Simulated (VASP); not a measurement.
A run of VASP 6.6.1 is set up as follows.

File INCAR:

```
  PREC = Accurate
  ENCUT = 500
  EDIFF = 1E-6
  ISMEAR = 0
  SIGMA = 0.1
  LREAL = False
  LASPH = True
  NELM = 120
  ALGO = Normal
  ISIF = 2
  LWAVE = False
  LCHARG = False
  GGA = PE
  IVDW = 12
  NBANDS = 10
  GGA_COMPAT = False
```

Contents of KPOINTS:

```
Automatic mesh
0
Gamma
  10 10 10
```

POSCAR

```
Rb
1.0
   -2.7774039639      2.7774039639      2.7774039639
    2.7774039639     -2.7774039639      2.7774039639
    2.7774039639      2.7774039639     -2.7774039639
Rb
1
Direct
    0.0000000000      0.0000000000      0.0000000000
```

Potentials or basis: VASP PAW PBE potentials, release 64 (Rb_sv).

Command:

```sh
$ cat potpaw_PBE.64/Rb_sv/POTCAR > POTCAR
$ mpirun -np 1 vasp_std > vasp.out
```

Task: Predict the pressure.

Result: 0.0 GPa.

Task: Estimate the band gap on the k mesh.

Result: Zero (an odd number of electrons rules out a gap without spin polarisation).

Timing: the PBE+D3(BJ) single point behind this took 31 s of wall time on one MPI rank of Intel Xeon 8481C. The host was shared, so the time is rough.
